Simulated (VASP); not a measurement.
# TaGaCoPd (P1) in VASP: single point with r2SCAN+U

Aim: the single point of TaGaCoPd with r2SCAN+U.

Everything below comes from runs of VASP 6.6.1. Logs are shortened: lines on timing, memory, paths and dates and some standing lists are left out, and cuts for length are marked.

### Step 1. The cell of the first run

The typed cell holds 4 atoms: a = 4.271 Å, b = 4.291 Å, c = 4.169 Å, α = 62.91°, β = 62.21°, γ = 59.40°.

### Step 2. Single point, r2SCAN+U, collinear spin, ferromagnetic start

POSCAR

```
TaGaCoPd
1.0
   -0.0510480000      2.9347680000      3.1021660000
    2.9355810000     -0.0774860000      3.1286050000
    2.9345470000      2.9601730000     -0.0764520000
Co Pd Ga Ta
1 1 1 1
Direct
    0.2587310000      0.2515960000      0.2524690000
    0.7524860000      0.7739700000      0.7256260000
    0.9648380000      0.0286170000      0.9949430000
    0.4856800000      0.4875140000      0.5050690000
```

INCAR.step1

```
SYSTEM = TaGaCoPd
ALGO     = Normal         ! electronic algorithm
EDIFF    = 1E-5           ! SCF threshold, eV
ENCUT    = 580            ! plane-wave cutoff, eV
GGA      = PE             ! functional
GGA_COMPAT= .False.      
ISMEAR   = -1             ! smearing method
ISPIN    = 2              ! spin polarisation
LASPH    = .True.         ! aspherical terms in the spheres
LCHARG   = .False.        ! write CHGCAR
LDAU     = .True.         ! DFT+U
LDAUJ    = 0 0 0 0      
LDAUL    = 2 -1 -1 -1     ! shell
LDAUTYPE = 2            
LDAUU    = 4.87 0 0 0     ! U, eV
LMAXMIX  = 4              ! l up to which the mixer works
LREAL    = .False.        ! projectors in reciprocal space
LWAVE    = .True.         ! write WAVECAR
MAGMOM   = 3 1 0 0        ! initial moments
NBANDS   = 42             ! bands
NELM     = 200            ! most SCF steps
PREC     = Accurate       ! precision mode
SIGMA    = 0.0137         ! smearing width, eV
```

INCAR.step2

```
SYSTEM = TaGaCoPd
ALGO     = Normal         ! electronic algorithm
EDIFF    = 1E-6           ! SCF threshold, eV
ENCUT    = 580            ! plane-wave cutoff, eV
GGA_COMPAT= .False.      
ISIF     = 2              ! what is computed and relaxed
ISMEAR   = -1             ! smearing method
ISPIN    = 2              ! spin polarisation
ISTART   = 1            
LASPH    = .True.         ! aspherical terms in the spheres
LCHARG   = .False.        ! write CHGCAR
LDAU     = .True.         ! DFT+U
LDAUJ    = 0 0 0 0      
LDAUL    = 2 -1 -1 -1     ! shell
LDAUPRINT= 1            
LDAUTYPE = 2            
LDAUU    = 4.87 0 0 0     ! U, eV
LMAXMIX  = 4              ! l up to which the mixer works
LMIXTAU  = .True.       
LORBIT   = 11             ! projections on sites
LREAL    = .False.        ! projectors in reciprocal space
LWAVE    = .False.        ! write WAVECAR
MAGMOM   = 3 1 0 0        ! initial moments
METAGGA  = R2SCAN         ! meta-GGA
NBANDS   = 42             ! bands
NELM     = 200            ! most SCF steps
PREC     = Accurate       ! precision mode
SIGMA    = 0.0137         ! smearing width, eV
```

KPOINTS

```
Automatic mesh
0
Gamma
  5 5 5
  0.5 0.5 0.5
```

Potentials or basis: VASP PAW PBE potentials, release 64 (Co_sv, Pd_sv_GW, Ga_d, Ta_sv_GW).

Started as:

```console
cat potpaw_PBE.64/Co_sv/POTCAR potpaw_PBE.64/Pd_sv_GW/POTCAR potpaw_PBE.64/Ga_d/POTCAR potpaw_PBE.64/Ta_sv_GW/POTCAR > POTCAR
cp INCAR.step1 INCAR
mpirun -np 1 vasp_std > vasp.out
cp INCAR.step2 INCAR
mpirun -np 1 vasp_std > vasp.out
```

OUTCAR:

```text
SYSTEM = TaGaCoPd
   EDIFF = 1E-6
   ENCUT = 580
   ISIF = 2
   ISMEAR = -1
   ISPIN = 2
   ISTART = 1
   LASPH = .True.
   LORBIT = 11
   LREAL = .False.
   METAGGA = R2SCAN
   NELM = 200
   PREC = Accurate

 ion  position               nearest neighbor table
   1  0.259  0.252  0.252-   4 2.45   3 2.48   3 2.64   4 2.64   3 2.66   4 2.71   4 2.71
   2  0.752  0.774  0.726-   3 2.52   4 2.53   4 2.57   3 2.59   3 2.65   4 2.66   3 2.76   4 2.78

   3  0.965  0.029  0.995-   1 2.48   2 2.52   2 2.59   1 2.64   2 2.65   1 2.66   2 2.76   4 2.87
                             4 2.89   4 3.06   4 3.08   4 3.09
   4  0.486  0.488  0.505-   1 2.45   2 2.53   2 2.57   1 2.64   2 2.66   1 2.71   1 2.71   2 2.78
                             3 2.87   3 2.89   3 3.06   3 3.08   3 3.09

  Warning from LATTYP: Got some problem with cell dimensions!
  Tried to take original basis but could not verify dimensions!
  LATTYP: Found a triclinic cell.
 ALAT       =     4.2419719430
 B/A-ratio  =     1.3959583714
 C/A-ratio  =     1.0409907775
 COS(alpha) =     0.0001542048
 COS(beta)  =     0.4931701348
 COS(gamma) =     0.7102066371

  Lattice vectors:

 A1 = (   2.9866290000,  -3.0122540000,   0.0264390000)
 A2 = (   5.9211760000,  -0.0520810000,  -0.0500130000)
 A3 = (   0.0010340000,  -3.0376590000,   3.2050570000)

Analysis of symmetry for initial positions (statically):
=====================================================================
 Subroutine PRICEL returns:
 Original cell was already a primitive cell.

 Routine SETGRP: Setting up the symmetry group for a
 triclinic supercell.

 Subroutine GETGRP returns: Found  1 space group operations
 (whereof  1 operations were pure point group operations)
 out of a pool of  2 trial point group operations.

The static configuration has the point symmetry C_1 .

Analysis of symmetry for dynamics (positions and initial velocities):
=====================================================================
 Subroutine PRICEL returns:
 Original cell was already a primitive cell.

 Routine SETGRP: Setting up the symmetry group for a
 triclinic supercell.

 Subroutine GETGRP returns: Found  1 space group operations
 (whereof  1 operations were pure point group operations)
 out of a pool of  2 trial point group operations.

The dynamic configuration has the point symmetry C_1 .

Analysis of structural, dynamic, and magnetic symmetry:
=====================================================================
 Subroutine PRICEL returns:
 Original cell was already a primitive cell.

 Routine SETGRP: Setting up the symmetry group for a
 triclinic supercell.

 Subroutine GETGRP returns: Found  1 space group operations
 (whereof  1 operations were pure point group operations)
 out of a pool of  2 trial point group operations.

The overall configuration has the point symmetry C_1 .

 Subroutine INISYM returns: Found  1 space group operations
 (whereof  1 operations are pure point group operations),
 and found     1 'primitive' translations

----------------------------------------------------------------------------------------

                                     Primitive cell

  volume of cell :      55.7380

  direct lattice vectors                    reciprocal lattice vectors
    -0.051048000  2.934768000  3.102166000    -0.166049840  0.168744256  0.159984426
     2.935581000 -0.077486000  3.128605000     0.168777401 -0.163255717  0.157223502
     2.934547000  2.960173000 -0.076452000     0.169042702  0.166248637 -0.154495887

  length of vectors
[... 96 lines left out ...]
   PSTRESS=    0.0 pullay stress
   NELECT =      61.0000    total number of electrons
   NUPDOWN=      -1.0000    fix difference up-down
   EMIN   =  10.00;   EMAX   =-10.00  energy-range for DOS
   EFERMI =   0.00;   METHOD = LEGACY
   ISMEAR =    -1;   SIGMA  =   0.01  broadening in eV -4-tet -1-fermi 0-gaus
   EFERMI_NEDOS =   21; number of points for ismear=-14 and -15
   IALGO  =     38    algorithm
   IMIX   =      4    mixing-type and parameters
     AMIX     =   0.40;   BMIX     =  1.00
     AMIX_MAG =   1.60;   BMIX_MAG =  1.00
  volume/ion in A,a.u.               =      13.93        94.03
  Fermi-wavevector in a.u.,A,eV,Ry     =   1.687075  3.188109 38.725183  2.846221
  Thomas-Fermi vector in A             =   2.769625
   LORBIT       =     11    0 simple, 1 ext, 2 COOP (PROOUT), +10 PAW based schemes
 LDA+U is selected, type is set to LDAUTYPE =  2
   angular momentum for each species LDAUL =     2   -1   -1   -1
   U (eV)           for each species LDAUU =   4.9  0.0  0.0  0.0
   J (eV)           for each species LDAUJ =   0.0  0.0  0.0  0.0
   METAGGA = R2SCAN    functional components
   LHFCALC =     F    Hartree Fock is set to
   AEXX    =    0.0000 exact exchange contribution
   IVDW    =     0    specifies the selected vdW correction
   LEPSILON=     F    determine dielectric tensor
   LRPA    =     F    only Hartree local field effects (RPA)
 spin polarized calculation
  energy-cutoff  :      580.00
  volume of cell :       55.74
 maximum number of plane-waves:      1786
 NGX is ok and might be reduce to    36
   NGX = 17   NGY = 17   NGZ = 17

atom =   1  type =  1  l = 2

 onsite density matrix

spin component  1

  0.8516  0.0001  0.0052 -0.0017  0.0005
  0.0001  0.8478 -0.0023 -0.0017  0.0020
  0.0052 -0.0023  0.9188 -0.0023 -0.0002
 -0.0017 -0.0017 -0.0023  0.8485 -0.0031
  0.0005  0.0020 -0.0002 -0.0031  0.9219

spin component  2

  0.7945 -0.0007 -0.0223  0.0004 -0.0055
 -0.0007  0.7814  0.0092 -0.0012 -0.0080
 -0.0223  0.0092  0.0598  0.0099 -0.0005
  0.0004 -0.0012  0.0099  0.7839  0.0146
 -0.0055 -0.0080 -0.0005  0.0146  0.0674

 occupancies and eigenvectors

  o =  0.0588  v =  0.0000  0.0000  0.0000  0.0000  0.0000  0.0309 -0.0117  0.9950 -0.0156  0.0925      0.0000  0.0000  0.0000  0.0000  0.0000  0.0000  0.0000  0.0000  0.0000  0.0000
  o =  0.0670  v =  0.0000  0.0000  0.0000  0.0000  0.0000 -0.0048 -0.0123  0.0929  0.0190 -0.9954      0.0000  0.0000  0.0000  0.0000  0.0000  0.0000  0.0000  0.0000  0.0000  0.0000
  o =  0.7810  v =  0.0000  0.0000  0.0000  0.0000  0.0000 -0.0596 -0.9319 -0.0150 -0.3574  0.0036      0.0000  0.0000  0.0000  0.0000  0.0000  0.0000  0.0000  0.0000  0.0000  0.0000
  o =  0.7848  v =  0.0000  0.0000  0.0000  0.0000  0.0000  0.0270  0.3564 -0.0091 -0.9336 -0.0232      0.0000  0.0000  0.0000  0.0000  0.0000  0.0000  0.0000  0.0000  0.0000  0.0000
  o =  0.7953  v =  0.0000  0.0000  0.0000  0.0000  0.0000  0.9974 -0.0651 -0.0310  0.0044 -0.0068      0.0000  0.0000  0.0000  0.0000  0.0000  0.0000  0.0000  0.0000  0.0000  0.0000
  o =  0.8461  v = -0.1603 -0.7191 -0.0333 -0.6754 -0.0077  0.0000  0.0000  0.0000  0.0000  0.0000      0.0000  0.0000  0.0000  0.0000  0.0000  0.0000  0.0000  0.0000  0.0000  0.0000
  o =  0.8490  v =  0.4749 -0.6546 -0.0373  0.5856  0.0400  0.0000  0.0000  0.0000  0.0000  0.0000      0.0000  0.0000  0.0000  0.0000  0.0000  0.0000  0.0000  0.0000  0.0000  0.0000
  o =  0.8520  v =  0.8619  0.2295 -0.0742 -0.4449 -0.0330  0.0000  0.0000  0.0000  0.0000  0.0000      0.0000  0.0000  0.0000  0.0000  0.0000  0.0000  0.0000  0.0000  0.0000  0.0000
  o =  0.9193  v = -0.0770  0.0301 -0.9949  0.0358 -0.0447  0.0000  0.0000  0.0000  0.0000  0.0000      0.0000  0.0000  0.0000  0.0000  0.0000  0.0000  0.0000  0.0000  0.0000  0.0000
  o =  0.9221  v =  0.0048  0.0296 -0.0458 -0.0418  0.9976  0.0000  0.0000  0.0000  0.0000  0.0000      0.0000  0.0000  0.0000  0.0000  0.0000  0.0000  0.0000  0.0000  0.0000  0.0000

 number of electron      61.0000005 magnetization       1.9321105

 Free energy of the ion-electron system (eV)
  ---------------------------------------------------
  ext. energy  EPLUGINS =         0.00000000
  ---------------------------------------------------
  free energy    TOTEN  =       -94.67123765 eV

  energy without entropy =      -94.67052480  energy(sigma->0) =      -94.67088123

 E-fermi :  11.4347     XC(G=0): -14.6369

 val. band max:       11.4286327605   @ k =  -0.1000   0.1000   0.3000
 cond. band min:      11.4478015724   @ k =   0.5000   0.3000   0.5000
 fundamental gap:      0.0191688119
 Fermi energy:        11.4347367239

 spin component 1

 k-point     1 :       0.1000    0.1000    0.1000
  band No.  band energies     occupation
      1     -89.0061      1.00000
      2     -77.2316      1.00000
      3     -59.4941      1.00000
      4     -50.9468      1.00000
      5     -50.8981      1.00000
      6     -50.8568      1.00000
[... 2153 lines left out ...]
     41      21.6311      0.00000
     42      22.6846      0.00000

 [... further k-points ...]

------------------------ aborting loop because EDIFF is reached ----------------------------------------

  FORCE on cell =-STRESS in cart. coord.  units (eV):
  Direction    XX          YY          ZZ          XY          YZ          ZX
  --------------------------------------------------------------------------------------
  -------------------------------------------------------------------------------------
  Total        5.3581501      5.1054394      4.2723495      0.2736364      1.7922833      1.7874852
  in kB      154.0188862    146.7547721    122.8077796      7.8656215     51.5188013     51.3808837
  external PRESSURE =     141.1938126 kB  Pullay stress =       0.0000000 kB

 VOLUME and BASIS-vectors are now :
 -----------------------------------------------------------------------------
  energy-cutoff  :      580.00
  volume of cell :       55.74
      direct lattice vectors                 reciprocal lattice vectors
    -0.051048000  2.934768000  3.102166000    -0.166049840  0.168744256  0.159984426
     2.935581000 -0.077486000  3.128605000     0.168777401 -0.163255717  0.157223502
     2.934547000  2.960173000 -0.076452000     0.169042702  0.166248637 -0.154495887

 POSITION                                       TOTAL-FORCE (eV/Angst)
 -----------------------------------------------------------------------------------
      1.46625      1.48717      1.57047        -0.427649     -1.089238     -1.001789
      4.36302      4.29638      4.70031         0.069864      0.306511     -1.125229
      2.95446      5.77456      3.00655        -0.459637      0.762074      0.536859
      2.88849      2.88267      2.99329         0.817423      0.020653      1.590158
 -----------------------------------------------------------------------------------
    total drift:                               -0.057341      0.013199      0.050318

  FREE ENERGIE OF THE ION-ELECTRON SYSTEM (eV)
  ---------------------------------------------------
  free  energy   TOTEN  =       -94.6712376542 eV

  energy  without entropy=      -94.6705248048  energy(sigma->0) =      -94.67088123

 total charge

# of ion       s       p       d       f       tot
--------------------------------------------------
    1        2.246   6.110   6.844   0.000  15.200
    2        2.211   6.197   7.415   0.010  15.833
    3        0.807   0.924  10.024   0.000  11.756
    4        2.799   6.032   2.304   0.053  11.189
--------------------------------------------------
tot          8.063  19.264  26.587   0.063  53.977

 magnetization (x)

# of ion       s       p       d       f       tot
--------------------------------------------------
    1        0.012   0.008   1.898   0.000   1.918
    2        0.006  -0.008   0.067   0.000   0.066
    3        0.004   0.011  -0.007   0.000   0.008
    4       -0.018  -0.004  -0.024  -0.002  -0.047
--------------------------------------------------
tot          0.004   0.008   1.934  -0.001   1.944
```

Run time: 20 min. Hardware: 1 thread of Intel Xeon 6975P-C (Granite Rapids), shared host; peak memory 0.52 GiB.

Results:

```yaml
Free_energy: -94.6712 eV
Pressure: 14.1 GPa
Largest_force: 1.788 eV/Å
Net_moment: 1.93 μB per cell
Site_moments: Co +1.92; Pd +0.07; Ga +0.01; Ta -0.05 μB
Valence_electrons_inside_the_program's_atomic_spheres: Co 15.20; Pd 15.83; Ga 11.76; Ta 11.19
```

Forces on the atoms (eV/Å):
```
Co  -0.428 -1.089 -1.002
Pd   0.070  0.307 -1.125
Ga  -0.460  0.762  0.537
Ta   0.817  0.021  1.590
```

Levels at points of the mesh, in eV from the Fermi level:
Spin up:
| k point | band 29 | band 30 | band 31 | band 32 | band 33 | band 34 |
| --- | --- | --- | --- | --- | --- | --- |
| (0.50, 0.50, 0.50) | -3.99 | -1.88 | -1.35 | 0.99 | 1.15 | 1.26 |
Spin down:
```tsv
k point	band 27	band 28	band 29	band 30	band 31	band 32	band 33	band 34
(0.50, 0.50, 0.50)	-3.25	-2.47	-2.06	1.18	1.24	1.38	2.00	2.22
```

Eigenvalues of the final occupation matrices:
| site | spin | trace | eigenvalues |
| --- | --- | --- | --- |
| site 1 d | 1 | 4.39 | 0.85 0.85 0.85 0.92 0.92 |
| site 1 d | 2 | 2.49 | 0.06 0.07 0.78 0.78 0.80 |

Caveat: the cell stands under pressure; the PAW data sets were made with another functional, which shifts forces and pressure a little; spin-orbit coupling is left out, which moves the levels of the heavy elements; the U is typed as a test and isn't derived for this compound.
